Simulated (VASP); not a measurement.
# FeCo (Pm-3m) in VASP: vibrations by perturbation theory with LDA

Aim: the vibrations by perturbation theory of FeCo with LDA.

All numbers are computed with VASP 6.6.1; they aren't measurements. Logs are shortened: lines on timing, memory, paths and dates and some standing lists are left out, and cuts for length are marked.

### Step 1. The cell of the first run

It takes space group Pm-3m (No. 221, cubic). The conventional cell has a = 2.765 Å, b = 2.765 Å, c = 2.765 Å, α = 90.00°, β = 90.00°, γ = 90.00°. Within 3.2 Å of Fe (site symmetry m-3m) lie 8 Co at 2.39 Å and 6 Fe at 2.76 Å. Co (site symmetry m-3m) has 8 Fe at 2.39 Å and 6 Co at 2.76 Å within 3.2 Å.

### Step 2. Vibrations by perturbation theory, LDA, collinear spin, ferromagnetic start

INCAR reads:

```
SYSTEM = FeCo
PREC = Accurate
ENCUT = 600
EDIFF = 1E-8
ISMEAR = -1
SIGMA = 0.05
LREAL = .False.
LASPH = .True.
NELM = 200
ALGO = Normal
ISIF = 2
LWAVE = .False.
LCHARG = .True.
ISPIN = 2
MAGMOM = 2.6 1.8
LORBIT = 11
LMAXMIX = 4
GGA = CA
IBRION = 8
NSW = 1
GGA_COMPAT = .False.
```

KPOINTS reads:

```
Automatic mesh
0
Gamma
  14 14 14
  0 0 0
```

POSCAR reads:

```
FeCo
1.0
    2.7645024693      0.0000000000      0.0000000000
    0.0000000000      2.7645024693      0.0000000000
    0.0000000000      0.0000000000      2.7645024693
Fe Co
1 1
Direct
    0.5000000000      0.5000000000      0.5000000000
    0.0000000000      0.0000000000      0.0000000000
```

Potentials or basis: VASP PAW LDA potentials, release 64 (Fe, Co).

Run with:

```sh
> cat potpaw_LDA.64/Fe/POTCAR potpaw_LDA.64/Co/POTCAR > POTCAR
> mpirun -np 1 vasp_std > vasp.out
```

OUTCAR:

```text
SYSTEM = FeCo
   PREC = Accurate
   ENCUT = 600
   EDIFF = 1E-8
   ISMEAR = -1
   LREAL = .False.
   LASPH = .True.
   NELM = 200
   ISIF = 2
   ISPIN = 2
   LORBIT = 11
   GGA = CA
   IBRION = 8
   NSW = 1

 ion  position               nearest neighbor table
   1  0.500  0.500  0.500-   2 2.39   2 2.39   2 2.39   2 2.39   2 2.39   2 2.39   2 2.39   2 2.39

   2  0.000  0.000  0.000-   1 2.39   1 2.39   1 2.39   1 2.39   1 2.39   1 2.39   1 2.39   1 2.39

  LATTYP: Found a simple cubic cell.
 ALAT       =     2.7645024693

  Lattice vectors:

 A1 = (   2.7645024693,   0.0000000000,   0.0000000000)
 A2 = (   0.0000000000,   2.7645024693,   0.0000000000)
 A3 = (   0.0000000000,   0.0000000000,   2.7645024693)

Analysis of symmetry for initial positions (statically):
=====================================================================
 Subroutine PRICEL returns:
 Original cell was already a primitive cell.

 Routine SETGRP: Setting up the symmetry group for a
 simple cubic supercell.

 Subroutine GETGRP returns: Found 48 space group operations
 (whereof 48 operations were pure point group operations)
 out of a pool of 48 trial point group operations.

The static configuration has the point symmetry O_h .

Analysis of symmetry for dynamics (positions and initial velocities):
=====================================================================
 Subroutine PRICEL returns:
 Original cell was already a primitive cell.

 Routine SETGRP: Setting up the symmetry group for a
 simple cubic supercell.

 Subroutine GETGRP returns: Found 48 space group operations
 (whereof 48 operations were pure point group operations)
 out of a pool of 48 trial point group operations.

The dynamic configuration has the point symmetry O_h .

Analysis of structural, dynamic, and magnetic symmetry:
[... 1012 lines left out ...]
 -----------------------------------------------------------------------------------
      1.38225      1.38225      1.38225         0.000000      0.000000      0.000000
      0.00000      0.00000      0.00000         0.000000      0.000000      0.000000
 -----------------------------------------------------------------------------------
    total drift:                                0.000000      0.000000     -0.000000

  FREE ENERGIE OF THE ION-ELECTRON SYSTEM (eV)
  ---------------------------------------------------
  free  energy   TOTEN  =       -17.2794670642 eV

  energy  without entropy=      -17.2636294520  energy(sigma->0) =      -17.27154826

[... ionic steps 2 to 3 ...]

--------------------------------------- Ionic step        4  -------------------------------------------

------------------------ aborting loop because EDIFF is reached ----------------------------------------

[... ionic steps 5 to 6 ...]

--------------------------------------- Ionic step        7  -------------------------------------------

 Free energy of the ion-electron system (eV)
  ---------------------------------------------------
  ---------------------------------------------------
  free energy    TOTEN  =        -0.16466697 eV

  energy without entropy =       -0.16466700

------------------------ aborting loop because EDIFF is reached ----------------------------------------

 INTERNAL STRAIN TENSOR  FOR ION    2  DIRECTION 1   (eV/Angst):
 -----------------------------------------------------------------------------
     0.11923  0.00000 -0.00000
     0.00000 -0.05861  0.00000
    -0.00000  0.00000 -0.05861

 INTERNAL STRAIN TENSOR FOR ION    2 for displacements in x,y,z  (eV/Angst):
          X           Y           Z          XY          YZ          ZX
  --------------------------------------------------------------------------------
  x     0.00000     0.00000     0.00000     0.00000     0.00000     0.00000
  y     0.00000     0.00000     0.00000     0.00000     0.00000     0.00000
  z     0.00000     0.00000     0.00000     0.00000     0.00000     0.00000

 SECOND DERIVATIVES (NOT SYMMETRIZED)
 ------------------------------------
               1X          1Y          1Z          2X          2Y          2Z
  1X    -5.930943    0.000000    0.000000    5.930943   -0.000000   -0.000000
  1Y     0.000000   -5.930943    0.000000   -0.000000    5.930943   -0.000000
  1Z     0.000000    0.000000   -5.930943    0.000000   -0.000000    5.930943
  2X     5.923671   -0.000000    0.000000   -5.923671    0.000000   -0.000000
  2Y     0.000000    5.923671    0.000000   -0.000000   -5.923671   -0.000000
  2Z     0.000000    0.000000    5.923671   -0.000000   -0.000000   -5.923671

 Eigenvectors and eigenvalues of the dynamical matrix
 ----------------------------------------------------

   1 f  =    7.107829 THz    44.659805 2PiTHz  237.091646 cm-1    29.395604 meV
             X         Y         Z           dx          dy          dz
      1.382251  1.382251  1.382251    -0.000000    0.716763   -0.000000
      0.000000  0.000000  0.000000    -0.000000   -0.697317    0.000000
[... 21 lines left out ...]
   6 f/i=    0.002179 THz     0.013694 2PiTHz    0.072698 cm-1     0.009013 meV
             X         Y         Z           dx          dy          dz
      1.382251  1.382251  1.382251    -0.000000   -0.000000   -0.697317
      0.000000  0.000000  0.000000     0.000000    0.000000   -0.716763

--------------------------------------------------------------------------------------------------------

 ELASTIC MODULI CONTR FROM IONIC RELAXATION (kBar)
 Direction    XX          YY          ZZ          XY          YZ          ZX
 --------------------------------------------------------------------------------
 XX           0.0000      0.0000      0.0000      0.0000      0.0000      0.0000
 YY           0.0000      0.0000      0.0000      0.0000      0.0000      0.0000
 ZZ           0.0000      0.0000      0.0000      0.0000      0.0000      0.0000
 XY           0.0000      0.0000      0.0000      0.0000      0.0000      0.0000
 YZ           0.0000      0.0000      0.0000      0.0000      0.0000      0.0000
 ZX           0.0000      0.0000      0.0000      0.0000      0.0000      0.0000
 --------------------------------------------------------------------------------

 total charge

# of ion       s       p       d       tot
------------------------------------------
    1        0.505   0.590   6.264   7.358
    2        0.520   0.572   7.314   8.406
--------------------------------------------------
tot          1.025   1.162  13.578  15.765

 magnetization (x)

# of ion       s       p       d       tot
------------------------------------------
    1       -0.006  -0.029   2.564   2.530
    2       -0.005  -0.033   1.722   1.684
--------------------------------------------------
tot         -0.011  -0.061   4.287   4.214
```

OSZICAR:

```text
N       E                     dE             d eps       ncg     rms          rms(c)
DAV:   1     0.910459373742E+02    0.91046E+02   -0.82717E+03  6920   0.177E+03
DAV:   2    -0.165569299268E+02   -0.10760E+03   -0.99777E+02  6732   0.286E+02
DAV:   3    -0.194284956244E+02   -0.28716E+01   -0.27681E+01  7548   0.687E+01
DAV:   4    -0.194694936928E+02   -0.40998E-01   -0.40974E-01  9336   0.652E+00
[... 51 lines left out ...]
RMM:  11    -0.164668520396E+00    0.11645E-05   -0.15355E-08 26958   0.601E-04    0.259E-04
RMM:  12    -0.164667036347E+00    0.14840E-05   -0.22276E-09 26099   0.285E-04    0.701E-05
RMM:  13    -0.164666964220E+00    0.72127E-07    0.28538E-10 26959   0.101E-04    0.248E-05
RMM:  14    -0.164666975886E+00   -0.11666E-07    0.35980E-10 29097   0.330E-05    0.128E-05
RMM:  15    -0.164666974213E+00    0.16731E-08    0.33426E-10 26211   0.130E-05    0.588E-06
 Linear response finished
```

stdout:

```text
POSCAR found type information on POSCAR FeCo
 POSCAR found :  2 types and       2 ions
 scaLAPACK will be used
 LDA part: xc-table for (Slater(with rela. corr.)+CA(PZ))
 , standard interpolation
 POSCAR, INCAR and KPOINTS ok, starting setup
 FFT: planning ... GRIDC
 FFT: planning ... GRID_SOFT
 FFT: planning ... GRID
 WAVECAR not read
 entering main loop
 Linear response reoptimize wavefunctions to high precision
 Linear response DOF=           2
 Linear response progress:
 first order change of Fermi-energy  -0.51708E-04
 force on displaced ion       1 direction 1 :  -5.931  -0.000  -0.000
 Linear response progress:
 first order change of Fermi-energy   0.99666E-03
 force on displaced ion       2 direction 1 :  -5.924   0.000  -0.000
 Linear response finished
```

Run time: 11 min. Hardware: 1 thread of Oxide Virtual Turin-like, shared host; peak memory 0.46 GiB.

Results:

| Property | Result |
| --- | --- |
| Net moment | 4.26 μB per cell |
| Site moments | Fe +2.53; Co +1.68 μB |
| Valence electrons inside the program's atomic spheres | Fe 7.36; Co 8.41 |
| Highest phonon frequency at Γ | 237 cm⁻¹ |

Phonon frequencies in cm⁻¹ (negative: imaginary):
| q point | frequencies |
| --- | --- |
| (0.000, 0.000, 0.000) | 0 0 0 237 237 237 |

Caveat: the cell stands under pressure or tension, which shifts response properties.
